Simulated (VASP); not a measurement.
# GaN (P6_3mc) in VASP: settings compared

Aim: see how the results for GaN move with the level of theory and the settings. Levels: r2SCAN, HSE06. Tasks: single point.

All numbers are computed with VASP 6.6.1; they aren't measurements. Logs are shortened: lines on timing, memory, paths and dates and some standing lists are left out, and cuts for length are marked.

## 1. The cell of the first run

It takes space group P6_3mc (No. 186, hexagonal). Conventional cell: a = 3.212 Å, b = 3.212 Å, c = 10.357 Å, α = 90.00°, β = 90.00°, γ = 120.00°. Within 2.6 Å of Ga (site symmetry 3m) lie 4 N at 1.95 to 2.00 Å. Within 2.6 Å of Ga (site symmetry 3m) lie 3 N at 1.94 Å. Within 2.6 Å of N (site symmetry 3m) lie 4 Ga at 1.94 to 2.00 Å. N (site symmetry 3m) has 3 Ga at 1.95 Å within 2.6 Å.

## 2. Single point, r2SCAN

The input, POSCAR:

```
GaN
1.0
    3.2115377864      0.0000000000      0.0000000000
   -1.6057688932      2.7812733083      0.0000000000
    0.0000000000      0.0000000000     10.3568400000
Ga N
4 4
Direct
    0.0000000000      0.0000000000      0.7858680000
    0.6666666667      0.3333333333      0.0373490000
    0.3333333333      0.6666666667      0.5373490000
    0.0000000000      0.0000000000      0.2858680000
    0.0000000000      0.0000000000      0.0930380000
    0.6666666667      0.3333333333      0.3437450000
    0.0000000000      0.0000000000      0.5930380000
    0.3333333333      0.6666666667      0.8437450000
```

The input, INCAR.step1:

```
SYSTEM = GaN
PREC = Accurate
ENCUT = 520
ISMEAR = -1
SIGMA = 0.05
LREAL = .False.
LASPH = .True.
NELM = 100
NBANDS = 46
GGA = PE
ALGO = Normal
EDIFF = 1E-4
LWAVE = .True.
LCHARG = .False.
```

The input, INCAR.step2:

```
SYSTEM = GaN
PREC = Accurate
ENCUT = 520
EDIFF = 1E-6
ISMEAR = -1
SIGMA = 0.05
LREAL = .False.
LASPH = .True.
NELM = 100
ALGO = Normal
ISIF = 2
LWAVE = .False.
LCHARG = .False.
METAGGA = R2SCAN
LMIXTAU = .True.
NBANDS = 46
ISTART = 1
```

The input, KPOINTS:

```
Automatic mesh
0
Gamma
  10 10 3
  0 0 0
```

Potentials or basis: VASP PAW PBE potentials, release 64 (Ga_d, N).

Started as:

```sh
cat potpaw_PBE.64/Ga_d/POTCAR potpaw_PBE.64/N/POTCAR > POTCAR
cp INCAR.step1 INCAR
mpirun -np 1 vasp_std > vasp.out
cp INCAR.step2 INCAR
mpirun -np 1 vasp_std > vasp.out
```

OUTCAR:

```text
SYSTEM = GaN
   PREC = Accurate
   ENCUT = 520
   EDIFF = 1E-6
   ISMEAR = -1
   LREAL = .False.
   LASPH = .True.
   NELM = 100
   ISIF = 2
   METAGGA = R2SCAN
   ISTART = 1

 ion  position               nearest neighbor table
   1  0.000  0.000  0.786-   8 1.95   8 1.95   8 1.95   7 2.00
   2  0.667  0.333  0.037-   5 1.94   5 1.94   5 1.94
   3  0.333  0.667  0.537-   7 1.94   7 1.94   7 1.94
   4  0.000  0.000  0.286-   6 1.95   6 1.95   6 1.95   5 2.00
   5  0.000  0.000  0.093-   2 1.94   2 1.94   2 1.94   4 2.00
   6  0.667  0.333  0.344-   4 1.95   4 1.95   4 1.95
   7  0.000  0.000  0.593-   3 1.94   3 1.94   3 1.94   1 2.00
   8  0.333  0.667  0.844-   1 1.95   1 1.95   1 1.95

  LATTYP: Found a hexagonal cell.
 ALAT       =     3.2115377864
 C/A-ratio  =     3.2248849893

  Lattice vectors:

 A1 = (   3.2115377864,   0.0000000000,   0.0000000000)
 A2 = (  -1.6057688932,   2.7812733083,   0.0000000000)
 A3 = (   0.0000000000,   0.0000000000,  10.3568400000)

Analysis of symmetry for initial positions (statically):
=====================================================================
 Subroutine PRICEL returns:
 Original cell was already a primitive cell.

 Routine SETGRP: Setting up the symmetry group for a
 hexagonal supercell.

 Subroutine GETGRP returns: Found 12 space group operations
 (whereof  6 operations were pure point group operations)
 out of a pool of 24 trial point group operations.

The static configuration has the point symmetry C_3v.
 The point group associated with its full space group is C_6v.

Analysis of symmetry for dynamics (positions and initial velocities):
=====================================================================
 Subroutine PRICEL returns:
 Original cell was already a primitive cell.

 Routine SETGRP: Setting up the symmetry group for a
 hexagonal supercell.

 Subroutine GETGRP returns: Found 12 space group operations
 (whereof  6 operations were pure point group operations)
 out of a pool of 24 trial point group operations.

The dynamic configuration has the point symmetry C_3v.
 The point group associated with its full space group is C_6v.

 Subroutine INISYM returns: Found 12 space group operations
 (whereof  6 operations are pure point group operations),
 and found     1 'primitive' translations

----------------------------------------------------------------------------------------

                                     Primitive cell

  volume of cell :      92.5090

  direct lattice vectors                    reciprocal lattice vectors
     3.211537786  0.000000000  0.000000000     0.311377311  0.179773774  0.000000000
    -1.605768893  2.781273308  0.000000000     0.000000000  0.359547549  0.000000000
     0.000000000  0.000000000 10.356840000     0.000000000  0.000000000  0.096554548

  length of vectors
     3.211537786  3.211537786 10.356840000     0.359547549  0.359547549  0.096554548

  position of ions in fractional coordinates (direct lattice)
     0.000000000  0.000000000  0.785868000
     0.666666667  0.333333333  0.037349000
     0.333333333  0.666666667  0.537349000
     0.000000000  0.000000000  0.285868000
     0.000000000  0.000000000  0.093038000
     0.666666667  0.333333333  0.343745000
     0.000000000  0.000000000  0.593038000
     0.333333333  0.666666667  0.843745000

  ion indices of the primitive-cell ions
   primitive index   ion index
                 1           1
                 2           2
                 3           3
                 4           4
                 5           5
                 6           6
                 7           7
                 8           8

----------------------------------------------------------------------------------------

 KPOINTS: Automatic mesh

Automatic generation of k-mesh.
 Grid dimensions read from file:
 generate k-points for:   10   10    3

 Generating k-lattice:

  Cartesian coordinates                     Fractional coordinates (reciprocal lattice)
     0.031137731  0.017977377  0.000000000     0.100000000 -0.000000000  0.000000000
     0.000000000  0.035954755  0.000000000     0.000000000  0.100000000  0.000000000
     0.000000000  0.000000000  0.032184849     0.000000000  0.000000000  0.333333333

  Length of vectors
     0.035954755  0.035954755  0.032184849

  Shift w.r.t. Gamma in fractional coordinates (k-lattice)
     0.000000000  0.000000000  0.000000000

 Subroutine IBZKPT returns following result:
 ===========================================

 Found     28 irreducible k-points:

 Following reciprocal coordinates:
            Coordinates               Weight
  0.000000  0.000000  0.000000      1.000000
  0.100000  0.000000  0.000000      6.000000
  0.200000  0.000000  0.000000      6.000000
  0.300000  0.000000  0.000000      6.000000
  0.400000  0.000000  0.000000      6.000000
  0.500000  0.000000  0.000000      3.000000
[... 16 lines left out ...]
  0.300000  0.100000  0.333333     24.000000
  0.400000  0.100000  0.333333     24.000000
 [... further k-points ...]
   k-points           NKPTS =     28   k-points in BZ     NKDIM =     28   number of bands    NBANDS=     46
   number of dos      NEDOS =    301   number of ions     NIONS =      8
   total plane-waves  NPLWV =  46080
   dimension x,y,z NGX =    24 NGY =   24 NGZ =   80
   dimension x,y,z NGXF=    48 NGYF=   48 NGZF=  160
   ions per type =               4   4
   NGX,Y,Z   is equivalent  to a cutoff of  12.42, 12.42, 12.84 a.u.
   NGXF,Y,Z  is equivalent  to a cutoff of  24.85, 24.85, 25.68 a.u.
 SYSTEM =  GaN
   PREC   = accura    normal or accurate (medium, high low for compatibility)
   ISTART =      1    job   : 0-new  1-cont  2-samecut
   ICHARG =      0    charge: 1-file 2-atom 10-const
   ISPIN  =      1    spin polarized calculation?
   LNONCOLLINEAR =      F non collinear calculations
   LSORBIT =      F    spin-orbit coupling
   LASPH  =      T    aspherical Exc in radial PAW
   ENCUT  =  520.0 eV  38.22 Ry    6.18 a.u.   5.97  5.97 19.26*2*pi/ulx,y,z
   NELM   =    100;   NELMIN=  2; NELMDL=  0     # of ELM steps
   EDIFF  = 0.1E-05   stopping-criterion for ELM
   LREAL  =      F    real-space projection
   EDIFFG = 0.1E-04   stopping-criterion for IOM
   NSW    =      0    number of steps for IOM
   IBRION =     -1    ionic relax: 0-MD 1-quasi-New 2-CG
   NFREE  =      0    steps in history (QN), initial steepest desc. (CG)
   ISIF   =      2    stress and relaxation
   ISYM   =      2    0-nonsym 1-usesym 2-fastsym
   POTIM  = 0.5000    time-step for ionic-motion
   TEBEG  =    0.0;   TEEND  =   0.0 temperature during run
   PSTRESS=    0.0 pullay stress
   NELECT =      72.0000    total number of electrons
   NUPDOWN=      -1.0000    fix difference up-down
   EMIN   =  10.00;   EMAX   =-10.00  energy-range for DOS
   EFERMI =   0.00;   METHOD = LEGACY
   ISMEAR =    -1;   SIGMA  =   0.05  broadening in eV -4-tet -1-fermi 0-gaus
   EFERMI_NEDOS =   21; number of points for ismear=-14 and -15
   IALGO  =     38    algorithm
   IMIX   =      4    mixing-type and parameters
     AMIX     =   0.40;   BMIX     =  1.00
     AMIX_MAG =   1.60;   BMIX_MAG =  1.00
  volume/ion in A,a.u.               =      11.56        78.04
  Fermi-wavevector in a.u.,A,eV,Ry     =   1.505882  2.845705 30.853677  2.267681
  Thomas-Fermi vector in A             =   2.616673
   LORBIT       =      0    0 simple, 1 ext, 2 COOP (PROOUT), +10 PAW based schemes
   METAGGA = R2SCAN    functional components
   LHFCALC =     F    Hartree Fock is set to
   AEXX    =    0.0000 exact exchange contribution
   IVDW    =     0    specifies the selected vdW correction
   LEPSILON=     F    determine dielectric tensor
   LRPA    =     F    only Hartree local field effects (RPA)
 non-spin polarized calculation
  energy-cutoff  :      520.00
  volume of cell :       92.51
 maximum number of plane-waves:      2516
 NGX is ok and might be reduce to    24

 number of electron      71.9999950 magnetization

 Free energy of the ion-electron system (eV)
  ---------------------------------------------------
  ext. energy  EPLUGINS =         0.00000000
  ---------------------------------------------------
  free energy    TOTEN  =       -85.13172386 eV

  energy without entropy =      -85.13172377  energy(sigma->0) =      -85.13172381

 E-fermi :   6.0703     XC(G=0): -12.6453

 val. band max:        5.4381354576   @ k =   0.0000   0.0000   0.0000
 cond. band min:       6.6464238294   @ k =   0.0000   0.0000   0.0000
 fundamental gap:      1.2082883718
 Fermi energy:         6.0703126981

 k-point     1 :       0.0000    0.0000    0.0000
  band No.  band energies     occupation
      1     -11.7462      2.00000
      2     -11.4514      2.00000
      3     -10.6015      2.00000
      4     -10.4481      2.00000
      5      -9.4153      2.00000
      6      -9.4153      2.00000
[... 38 lines left out ...]
     45      14.6622      0.00000
     46      15.4050      0.00000

 k-point     2 :       0.1000    0.0000    0.0000
  band No.  band energies     occupation
      1     -11.6574      2.00000
      2     -11.3913      2.00000
      3     -10.5356      2.00000
      4     -10.4165      2.00000
      5      -9.4241      2.00000
      6      -9.4235      2.00000
[... 38 lines left out ...]
     45      15.0094      0.00000
     46      15.1922      0.00000

 k-point     3 :       0.2000    0.0000    0.0000
  band No.  band energies     occupation
      1     -11.4354      2.00000
      2     -11.2473      2.00000
      3     -10.3783      2.00000
      4     -10.3337      2.00000
      5      -9.4253      2.00000
      6      -9.4210      2.00000
[... 38 lines left out ...]
     45      14.5163      0.00000
     46      15.0810      0.00000

 k-point     4 :       0.3000    0.0000    0.0000
  band No.  band energies     occupation
      1     -11.2024      2.00000
      2     -11.1029      2.00000
      3     -10.2260      2.00000
      4     -10.2165      2.00000
      5      -9.4083      2.00000
      6      -9.3997      2.00000
[... 920 lines left out ...]
     45      14.3182      0.00000
     46      14.7289      0.00000

 k-point    23 :       0.3000    0.1000    0.3333
  band No.  band energies     occupation
      1     -11.0859      2.00000
      2     -11.0543      2.00000
      3     -10.1581      2.00000
      4     -10.1511      2.00000
      5      -9.3939      2.00000
      6      -9.3900      2.00000
[... 38 lines left out ...]
     45      15.0075      0.00000
     46      15.2905      0.00000

 k-point    24 :       0.4000    0.1000    0.3333
  band No.  band energies     occupation
      1     -11.0149      2.00000
      2     -10.9975      2.00000
      3     -10.0964      2.00000
      4     -10.0931      2.00000
      5      -9.3826      2.00000
      6      -9.3773      2.00000
[... 38 lines left out ...]
     45      15.0732      0.00000
     46      15.5837      0.00000

 [... further k-points ...]
[... 5 lines left out ...]
  --------------------------------------------------------------------------------------
  -------------------------------------------------------------------------------------
  Total       -4.8973773     -4.8973773      0.4041696      0.0000000      0.0000000      0.0000000
  in kB      -84.8184191    -84.8184191      6.9998752      0.0000000      0.0000000      0.0000000
  external PRESSURE =     -54.2123210 kB  Pullay stress =       0.0000000 kB

 VOLUME and BASIS-vectors are now :
 -----------------------------------------------------------------------------
  energy-cutoff  :      520.00
  volume of cell :       92.51
      direct lattice vectors                 reciprocal lattice vectors
     3.211537786  0.000000000  0.000000000     0.311377311  0.179773774  0.000000000
    -1.605768893  2.781273308  0.000000000     0.000000000  0.359547549  0.000000000
     0.000000000  0.000000000 10.356840000     0.000000000  0.000000000  0.096554548

 POSITION                                       TOTAL-FORCE (eV/Angst)
 -----------------------------------------------------------------------------------
      0.00000      0.00000      8.13911        -0.000000      0.000000     -0.014186
      1.60577      0.92709      0.38682        -0.000000      0.000000     -0.028762
     -0.00000      1.85418      5.56524         0.000000     -0.000000     -0.028762
      0.00000      0.00000      2.96069         0.000000     -0.000000     -0.014186
      0.00000      0.00000      0.96358        -0.000000      0.000000     -0.221688
      1.60577      0.92709      3.56011        -0.000000      0.000000      0.264637
      0.00000      0.00000      6.14200        -0.000000     -0.000000     -0.221688
     -0.00000      1.85418      8.73853        -0.000000     -0.000000      0.264637
 -----------------------------------------------------------------------------------
    total drift:                               -0.000004     -0.000006     -0.044707

  FREE ENERGIE OF THE ION-ELECTRON SYSTEM (eV)
  ---------------------------------------------------
  free  energy   TOTEN  =       -85.1317238576 eV

  energy  without entropy=      -85.1317237680  energy(sigma->0) =      -85.13172381
```

Run time: 5 min. Hardware: 1 thread of AMD EPYC 9R45 (Zen 5), shared host; peak memory 0.23 GiB.

What came out:

- Free energy: -85.1317 eV
- Pressure: -5.4 GPa
- Largest force: 0.265 eV/Å
- Band gap on the k mesh: 1.21 eV

Forces on the atoms (eV/Å):
```
Ga   0.000  0.000 -0.014
Ga   0.000  0.000 -0.029
Ga   0.000  0.000 -0.029
Ga   0.000  0.000 -0.014
N    0.000  0.000 -0.222
N    0.000  0.000  0.265
N    0.000  0.000 -0.222
N    0.000  0.000  0.265
```

Caveat: the stress differs along the axes, from -8 to 1 GPa; the PAW data sets were made with another functional, which shifts forces and pressure a little.

## 3. Single point, r2SCAN

This run uses another cell than the first one, of 11.79 Å³/atom.

Edit POSCAR of step 2 so:

```diff
@@ -2,5 +2,5 @@
 1.0
-    3.2115377864      0.0000000000      0.0000000000
-   -1.6057688932      2.7812733083      0.0000000000
-    0.0000000000      0.0000000000     10.3568400000
+    3.2328068684      0.0000000000      0.0000000000
+   -1.6164034342      2.7996928736      0.0000000000
+    0.0000000000      0.0000000000     10.4254303433
 Ga N
```

The input, INCAR.step1:

```
  PREC = Accurate
  ENCUT = 520
  ISMEAR = -1
  SIGMA = 0.05
  LREAL = F
  LASPH = T
  NELM = 80
  NBANDS = 46
  GGA = PE
  ALGO = Normal
  EDIFF = 1E-4
  LWAVE = T
  LCHARG = F
```

The input, INCAR.step2:

```
  PREC = Accurate
  ENCUT = 520
  EDIFF = 1E-7
  ISMEAR = -1
  SIGMA = 0.05
  LREAL = F
  LASPH = T
  NELM = 80
  ALGO = Normal
  ISIF = 2
  LWAVE = F
  LCHARG = F
  METAGGA = R2SCAN
  LMIXTAU = T
  NBANDS = 46
  ISTART = 1
```

The input, KPOINTS:

```
Automatic mesh
0
Gamma
  10 10 3
```

Potentials or basis: VASP PAW PBE potentials, release 64 (Ga_d, N).

Started as:

```sh
cat potpaw_PBE.64/Ga_d/POTCAR potpaw_PBE.64/N/POTCAR > POTCAR
cp INCAR.step1 INCAR
mpirun -np 1 vasp_std > vasp.out
cp INCAR.step2 INCAR
mpirun -np 1 vasp_std > vasp.out
```

It took 6.2 min on 1 thread of AMD EPYC 9R45 (Zen 5), shared host; peak memory 0.23 GiB.

The run converged. Its results:

- Free energy: -85.0517 eV
- Pressure: -8.6 GPa
- Largest force: 0.241 eV/Å
- Band gap on the k mesh: 1.06 eV

Forces in eV/Å, atoms in the order of the input:
```
Ga   0.000  0.000  0.002
Ga   0.000  0.000  0.103
Ga   0.000  0.000  0.103
Ga   0.000  0.000  0.002
N    0.000  0.000 -0.241
N    0.000  0.000  0.137
N    0.000  0.000 -0.241
N    0.000  0.000  0.137
```

Stress tensor (GPa, compression positive):
```
-12.07   0.00   0.00
  0.00 -12.07   0.00
  0.00   0.00  -1.70
```

Levels at points of the mesh, in eV from the valence-band top:
```csv
k point,band 34,band 35,band 36,band 37,band 38,band 39
"(0.00, 0.00, 0.00)",-0.53,-0.53,0.00,1.06,3.60,3.90
"(0.50, 0.00, 0.00)",-1.92,-1.53,-0.75,2.30,2.82,5.12
```

Caveat: the stress differs along the axes, from -12 to -2 GPa; the PAW data sets were made with another functional, which shifts forces and pressure a little.

[end of part 1 of 2]
